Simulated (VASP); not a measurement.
The system is Cu.

```
Cu
1.0
    -1.58877    1.58877    1.58877
     1.58877   -1.58877    1.58877
     1.58877    1.58877   -1.58877
Cu
1
Direct
  0.00000 0.00000 0.00000
```

This isn't the form of Cu at room conditions, which is fcc.

```yaml
Program: VASP 6.6.1
Task: relaxation of cell and atoms
Functional: PBEsol
Potentials_or_basis: VASP PAW PBE potentials, release 64 (Cu)
Cutoff: 600 eV
k_mesh: 8 × 8 × 8
Occupations: gaussian, width 0.1 eV
Spin: no spin polarisation
```

At the start: pressure -23.1 GPa; volume 16.04 Å³/atom.

Task: How do energy, volume and symmetry change on relaxing?

Result: Over 3 steps the energy falls by 478.1 meV/atom and the volume is 11.40 Å³/atom (-28.9 %); space group Im-3m (No. 229, to 0.1 Å) before and after.

Step by step:
```
step  energy change (eV)  largest force (eV/Å)  pressure (GPa)  volume (Å³)
   1              0.0000                0.0000          -23.14        16.04
   2             -0.4767                0.0000            2.40        11.24
   3             -0.4781                0.0000            0.20        11.40
```

Final structure:
```xyz
1
Lattice="-1.4179 1.4179 1.4179 1.4179 -1.4179 1.4179 1.4179 1.4179 -1.4179" Properties=species:S:1:pos:R:3 pbc="T T T"
Cu    0.0000    0.0000    0.0000
```

Caveat: the volume moved by over 15 % at a fixed basis, so the end points are rough; the PAW data sets were made with another functional, which shifts forces and pressure a little.

Timing: the PBEsol cell relaxation behind this took 8 s (wall time) on one MPI rank of Intel Xeon (Emerald Rapids). The command was `mpirun -np 1 vasp_std > vasp.out`. The host was shared with other jobs, which can slow a run.
